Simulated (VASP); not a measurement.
# Li2Nb (P6/mmm) in VASP: single point with PBE

Aim: the single point of Li2Nb with PBE.

Program: VASP 6.6.1. These are calculated values, not measurements. Logs are shortened: lines on timing, memory, paths and dates and some standing lists are left out, and cuts for length are marked.

### 1 The cell of the first run

It takes space group P6/mmm (No. 191, hexagonal). The conventional cell has a = 4.732 Å, b = 4.732 Å, c = 2.556 Å, α = 90.00°, β = 90.00°, γ = 120.00°. Li (site symmetry -6m2) has 5 Li at 2.56 to 2.73 Å and 6 Nb at 3.02 Å within 3.4 Å. Nb (site symmetry 6/mmm) has 2 Nb at 2.56 Å and 12 Li at 3.02 Å within 3.4 Å.

### 2 Single point, PBE

Input file INCAR:

```
SYSTEM = Li2Nb
PREC = Accurate
ENCUT = 1000
EDIFF = 1E-6
ISMEAR = 0
SIGMA = 0.2
LREAL = .FALSE.
LASPH = .TRUE.
NELM = 300
ALGO = All
ISIF = 2
LWAVE = .FALSE.
LCHARG = .FALSE.
GGA = PE
NBANDS = 28
GGA_COMPAT = .FALSE.
ISEARCH = 1
KPAR = 4
```

Input file KPOINTS:

```
Automatic mesh
0
G
  6 6 4
  0 0 0
```

Input file POSCAR:

```
Li2Nb
1.0
    4.7319425971      0.0000000000      0.0000000000
   -2.3659712985      4.0979824983      0.0000000000
    0.0000000000      0.0000000000      5.1121389445
Li Nb
4 2
Direct
    0.3333333333      0.6666666667      0.2500000000
    0.3333333333      0.6666666667      0.7500000000
    0.6666666667      0.3333333333      0.2500000000
    0.6666666667      0.3333333333      0.7500000000
    0.0000000000      0.0000000000      0.0000000000
    0.0000000000      0.0000000000      0.5000000000
```

Potentials or basis: VASP PAW PBE potentials, release 64 (Li_sv, Nb_sv).

Command:

```
cat potpaw_PBE.64/Li_sv/POTCAR potpaw_PBE.64/Nb_sv/POTCAR > POTCAR
mpirun -np 4 vasp_std > vasp.out
```

OUTCAR:

```text
SYSTEM = Li2Nb
   PREC = Accurate
   ENCUT = 1000
   EDIFF = 1E-6
   ISMEAR = 0
   LREAL = .FALSE.
   LASPH = .TRUE.
   NELM = 300
   ISIF = 2
   GGA = PE

 ion  position               nearest neighbor table
   1  0.333  0.667  0.250-   2 2.56   2 2.56
   2  0.333  0.667  0.750-   1 2.56   1 2.56
   3  0.667  0.333  0.250-   4 2.56   4 2.56
   4  0.667  0.333  0.750-   3 2.56   3 2.56
   5  0.000  0.000  0.000-   6 2.56   6 2.56
   6  0.000  0.000  0.500-   5 2.56   5 2.56

  LATTYP: Found a hexagonal cell.
 ALAT       =     4.7319425971
 C/A-ratio  =     1.0803467793

  Lattice vectors:

 A1 = (   4.7319425971,   0.0000000000,   0.0000000000)
 A2 = (  -2.3659712985,   4.0979824983,   0.0000000000)
 A3 = (   0.0000000000,   0.0000000000,   5.1121389445)

Analysis of symmetry for initial positions (statically):
=====================================================================
 Subroutine PRICEL returns following result:

  LATTYP: Found a hexagonal cell.
 ALAT       =     4.7319425971
 C/A-ratio  =     0.5401733896

  Lattice vectors:

 A1 = (   4.7319425971,   0.0000000000,   0.0000000000)
 A2 = (  -2.3659712985,   4.0979824983,   0.0000000000)
 A3 = (   0.0000000000,   0.0000000000,   2.5560694722)

   2 primitive cells build up your supercell.

 Routine SETGRP: Setting up the symmetry group for a
 hexagonal supercell.

 Subroutine GETGRP returns: Found 24 space group operations
 (whereof 24 operations were pure point group operations)
 out of a pool of 24 trial point group operations.

The static configuration has the point symmetry D_6h.

Analysis of symmetry for dynamics (positions and initial velocities):
=====================================================================
 Subroutine PRICEL returns following result:

  LATTYP: Found a hexagonal cell.
 ALAT       =     4.7319425971
 C/A-ratio  =     0.5401733896

  Lattice vectors:

 A1 = (   4.7319425971,   0.0000000000,   0.0000000000)
 A2 = (  -2.3659712985,   4.0979824983,   0.0000000000)
 A3 = (   0.0000000000,   0.0000000000,   2.5560694722)

   2 primitive cells build up your supercell.

 Routine SETGRP: Setting up the symmetry group for a
 hexagonal supercell.

 Subroutine GETGRP returns: Found 24 space group operations
 (whereof 24 operations were pure point group operations)
 out of a pool of 24 trial point group operations.

The dynamic configuration has the point symmetry D_6h.

 Subroutine INISYM returns: Found 24 space group operations
 (whereof 24 operations are pure point group operations),
 and found     2 'primitive' translations

----------------------------------------------------------------------------------------

                                     Primitive cell

  volume of cell :      49.5658

  direct lattice vectors                    reciprocal lattice vectors
     4.731942597  0.000000000  0.000000000     0.211329698  0.122011258  0.000000000
    -2.365971299  4.097982498  0.000000000     0.000000000  0.244022516  0.000000000
     0.000000000  0.000000000  2.556069472     0.000000000  0.000000000  0.391225673

  length of vectors
     4.731942597  4.731942597  2.556069472     0.244022516  0.244022516  0.391225673

  position of ions in fractional coordinates (direct lattice)
     0.333333333  0.666666667  0.500000000
     0.666666667  0.333333333  0.500000000
     0.000000000  0.000000000  0.000000000

  ion indices of the primitive-cell ions
   primitive index   ion index
                 1           1
                 2           3
                 3           5

----------------------------------------------------------------------------------------

 KPOINTS: Automatic mesh

Automatic generation of k-mesh.
 Grid dimensions read from file:
 generate k-points for:    6    6    4

 Generating k-lattice:

  Cartesian coordinates                     Fractional coordinates (reciprocal lattice)
     0.035221616  0.020335210  0.000000000     0.166666667  0.000000000  0.000000000
     0.000000000  0.040670419  0.000000000     0.000000000  0.166666667  0.000000000
     0.000000000  0.000000000  0.048903209     0.000000000  0.000000000  0.250000000

  Length of vectors
     0.040670419  0.040670419  0.048903209

  Shift w.r.t. Gamma in fractional coordinates (k-lattice)
     0.000000000  0.000000000  0.000000000

 Subroutine IBZKPT returns following result:
 ===========================================

 Found     21 irreducible k-points:

 Following reciprocal coordinates:
            Coordinates               Weight
  0.000000  0.000000  0.000000      1.000000
  0.166667 -0.000000  0.000000      6.000000
  0.333333 -0.000000  0.000000      6.000000
  0.500000 -0.000000  0.000000      3.000000
  0.166667  0.166667  0.000000      6.000000
  0.333333  0.166667  0.000000     12.000000
[... 13 lines left out ...]
  0.333333  0.166667  0.500000     12.000000
  0.333333  0.333333  0.500000      2.000000
   k-points           NKPTS =     21   k-points in BZ     NKDIM =     21   number of bands    NBANDS=     28
   number of dos      NEDOS =    301   number of ions     NIONS =      6
   total plane-waves  NPLWV = 135000
   dimension x,y,z NGX =    50 NGY =   50 NGZ =   54
   dimension x,y,z NGXF=   100 NGYF=  100 NGZF=  108
   ions per type =               4   2
   NGX,Y,Z   is equivalent  to a cutoff of  17.57, 17.57, 17.56 a.u.
   NGXF,Y,Z  is equivalent  to a cutoff of  35.13, 35.13, 35.12 a.u.
 SYSTEM =  Li2Nb
   PREC   = accura    normal or accurate (medium, high low for compatibility)
   ISTART =      0    job   : 0-new  1-cont  2-samecut
   ICHARG =      2    charge: 1-file 2-atom 10-const
   ISPIN  =      1    spin polarized calculation?
   LNONCOLLINEAR =      F non collinear calculations
   LSORBIT =      F    spin-orbit coupling
   LASPH  =      T    aspherical Exc in radial PAW
   ENCUT  = 1000.0 eV  73.50 Ry    8.57 a.u.  12.20 12.20 13.18*2*pi/ulx,y,z
   NELM   =    300;   NELMIN=  2; NELMDL= -5     # of ELM steps
   EDIFF  = 0.1E-05   stopping-criterion for ELM
   LREAL  =      F    real-space projection
   EDIFFG = 0.1E-04   stopping-criterion for IOM
   NSW    =      0    number of steps for IOM
   IBRION =     -1    ionic relax: 0-MD 1-quasi-New 2-CG
   NFREE  =      0    steps in history (QN), initial steepest desc. (CG)
   ISIF   =      2    stress and relaxation
   ISYM   =      2    0-nonsym 1-usesym 2-fastsym
   POTIM  = 0.5000    time-step for ionic-motion
   TEBEG  =    0.0;   TEEND  =   0.0 temperature during run
   PSTRESS=    0.0 pullay stress
   NELECT =      38.0000    total number of electrons
   NUPDOWN=      -1.0000    fix difference up-down
   EMIN   =  10.00;   EMAX   =-10.00  energy-range for DOS
   EFERMI =   0.00;   METHOD = LEGACY
   ISMEAR =     0;   SIGMA  =   0.20  broadening in eV -4-tet -1-fermi 0-gaus
   EFERMI_NEDOS =   21; number of points for ismear=-14 and -15
   IALGO  =     58    algorithm
   IMIX   =      4    mixing-type and parameters
     AMIX     =   0.40;   BMIX     =  1.00
     AMIX_MAG =   1.60;   BMIX_MAG =  1.00
  volume/ion in A,a.u.               =      16.52       111.50
  Fermi-wavevector in a.u.,A,eV,Ry     =   1.189228  2.247316 19.242234  1.414264
  Thomas-Fermi vector in A             =   2.325340
   LORBIT       =      0    0 simple, 1 ext, 2 COOP (PROOUT), +10 PAW based schemes
   GGA     = PE    functional components
   LHFCALC =     F    Hartree Fock is set to
   AEXX    =    0.0000 exact exchange contribution
   IVDW    =     0    specifies the selected vdW correction
   LEPSILON=     F    determine dielectric tensor
   LRPA    =     F    only Hartree local field effects (RPA)
 non-spin polarized calculation
 Gauss-broadening in eV      SIGMA  =   0.20
  energy-cutoff  :     1000.00
  volume of cell :       99.13
 maximum number of plane-waves:      7150
 NGX is ok and might be reduce to    50

 number of electron      37.9999998 magnetization

 Free energy of the ion-electron system (eV)
  ---------------------------------------------------
  ext. energy  EPLUGINS =         0.00000000
  ---------------------------------------------------
  free energy    TOTEN  =       -25.24297780 eV

  energy without entropy =      -25.14169489  energy(sigma->0) =      -25.19233635

 E-fermi :   4.8002     XC(G=0):  -9.5446

 val. band max:        4.7951622233   @ k =   0.1667  -0.0000   0.5000
 cond. band min:       4.8579137942   @ k =   0.3333   0.1667   0.0000
 fundamental gap:      0.0627515709
 Fermi energy:         4.8001879038

 k-point     1 :       0.0000    0.0000    0.0000
  band No.  band energies     occupation
      1     -50.2489      2.00000
      2     -49.9130      2.00000
      3     -40.4817      2.00000
      4     -40.4475      2.00000
      5     -40.4389      2.00000
      6     -40.4078      2.00000
[... 20 lines left out ...]
     27      10.6648      0.00000
     28      10.7966      0.00000

 k-point     2 :       0.1667   -0.0000    0.0000
  band No.  band energies     occupation
      1     -50.2488      2.00000
      2     -49.9129      2.00000
      3     -40.4798      2.00000
      4     -40.4495      2.00000
      5     -40.4371      2.00000
      6     -40.4096      2.00000
[... 20 lines left out ...]
     27      10.6820      0.00000
     28      11.0906      0.00000

 k-point     3 :       0.3333   -0.0000    0.0000
  band No.  band energies     occupation
      1     -50.2487      2.00000
      2     -49.9129      2.00000
      3     -40.4748      2.00000
      4     -40.4548      2.00000
      5     -40.4323      2.00000
      6     -40.4143      2.00000
[... 523 lines left out ...]
      3     -40.4496      2.00000
      4     -40.4496      2.00000
      5     -40.4386      2.00000
      6     -40.4386      2.00000
[... 20 lines left out ...]
     27       8.3924      0.00000
     28       8.3924      0.00000

 k-point    21 :       0.3333    0.3333    0.5000
  band No.  band energies     occupation
      1     -50.0840      2.00000
      2     -50.0840      2.00000
      3     -40.4441      2.00000
      4     -40.4441      2.00000
      5     -40.4441      2.00000
      6     -40.4441      2.00000
[... 20 lines left out ...]
     27       7.4868      0.00000
     28       7.4868      0.00000

------------------------ aborting loop because EDIFF is reached ----------------------------------------

  FORCE on cell =-STRESS in cart. coord.  units (eV):
  Direction    XX          YY          ZZ          XY          YZ          ZX
  --------------------------------------------------------------------------------------
  -------------------------------------------------------------------------------------
  Total        0.3539636      0.3539636     -1.7078970      0.0000000     -0.0000000      0.0000000
  in kB        5.7208028      5.7208028    -27.6032384      0.0000000     -0.0000000      0.0000000
  external PRESSURE =      -5.3872110 kB  Pullay stress =       0.0000000 kB

 VOLUME and BASIS-vectors are now :
 -----------------------------------------------------------------------------
  energy-cutoff  :     1000.00
  volume of cell :       99.13
      direct lattice vectors                 reciprocal lattice vectors
     4.731942597  0.000000000  0.000000000     0.211329698  0.122011258  0.000000000
    -2.365971298  4.097982498  0.000000000     0.000000000  0.244022516  0.000000000
     0.000000000  0.000000000  5.112138944     0.000000000  0.000000000  0.195612837

 POSITION                                       TOTAL-FORCE (eV/Angst)
 -----------------------------------------------------------------------------------
     -0.00000      2.73199      1.27803         0.000000     -0.000000      0.000000
     -0.00000      2.73199      3.83410         0.000000     -0.000000      0.000000
      2.36597      1.36599      1.27803        -0.000000      0.000000      0.000000
      2.36597      1.36599      3.83410        -0.000000      0.000000      0.000000
      0.00000      0.00000      0.00000        -0.000000     -0.000000     -0.000000
      0.00000      0.00000      2.55607        -0.000000     -0.000000     -0.000000
 -----------------------------------------------------------------------------------
    total drift:                                0.000000     -0.000000      0.000000

  FREE ENERGIE OF THE ION-ELECTRON SYSTEM (eV)
  ---------------------------------------------------
  free  energy   TOTEN  =       -25.2429778047 eV

  energy  without entropy=      -25.1416992781  energy(sigma->0) =      -25.19233854
```

Run time: 2.9 min. Hardware: 4 MPI ranks of Intel Xeon Platinum 8259CL at 2.50GHz (Skylake/Cascade Lake), shared host; peak memory 0.56 GiB.

What came out:

```yaml
Free_energy: -25.2430 eV
Pressure: -0.5 GPa
Band_gap_on_the_k_mesh: zero (bands 19 and 20 overlap by 0.63 eV)
```

Stress tensor (GPa, compression positive):
```
 0.57  0.00  0.00
 0.00  0.57  0.00
 0.00  0.00 -2.76
```

Levels at points of the mesh, in eV from the Fermi level:
```
           k point  band 15  band 16  band 17  band 18  band 19  band 20  band 21  band 22  band 23  band 24
(0.00, 0.00, 0.00)    -2.00    -2.00    -1.62    -1.62    -1.45     0.98     0.98     2.05     3.24     3.24
(0.50, 0.00, 0.00)    -2.29    -2.22    -1.83    -0.30    -0.10    -0.04     0.32     1.25     1.55     2.13
(0.00, 0.00, 0.50)    -0.60    -0.60    -0.60    -0.60    -0.20    -0.20    -0.20    -0.20     0.60     0.60
(0.50, 0.00, 0.50)    -1.79    -1.79    -0.77    -0.77     0.33     0.33     0.66     0.66     0.82     0.82
```

The gap in the log of VASP goes by the Fermi energy; the results here count the filled bands.